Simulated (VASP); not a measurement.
Crystal: NaCl.

```
CELL_PARAMETERS angstrom
2.86000 0.00000 0.00000
0.00000 2.86000 0.00000
0.00000 0.00000 2.86000
ATOMIC_POSITIONS crystal
Na 0.00000 0.00000 0.00000
Cl 0.50000 0.50000 0.50000
```

Base run:

* Program: VASP 6.6.1
* Functional: PBE
* Potentials or basis: VASP PAW PBE potentials, release 64 (Na_pv, Cl)
* Cutoff: 400 eV
* k mesh: 13 × 13 × 13
* Occupations: fermi-dirac, width 0.03 eV
* Spin: no spin polarisation

Its results: band gap on the k mesh 4.58 eV; pressure 64.8 GPa.

Question: After a change of settings the same cell gave: band gap on the k mesh 4.99 eV; pressure 64.9 GPa. Which change was it?
A. k mesh from 13 × 13 × 13 to 3 × 3 × 3
B. cutoff from 400 eV to 500 eV; k mesh from 13 × 13 × 13 to 3 × 3 × 3; further incar settings from ALGO = Normal; EDIFF = 1e-08; NBANDS = 14 to ALGO = Normal; EDIFF = 1e-06; NBANDS = 14
C. cutoff from 400 eV to 500 eV; k mesh from 13 × 13 × 13 to 4 × 4 × 4; further incar settings from ALGO = Normal; EDIFF = 1e-08; NBANDS = 14 to ALGO = Normal; EDIFF = 1e-06; NBANDS = 14
D. k mesh from 13 × 13 × 13 to 7 × 7 × 7

Answer: D.

Caveats: the cell stands under pressure; an odd mesh through Γ misses points on the zone boundary, where band edges can lie.

Cost: 7 timed runs behind this (inputs of 2 atoms) took 2 to 14 s of wall time each (median 3.5 s), on one MPI rank of AMD EPYC 9R45 (Zen 5). Launch command: `mpirun -np 1 vasp_std > vasp.out`. The hosts were shared with other jobs.
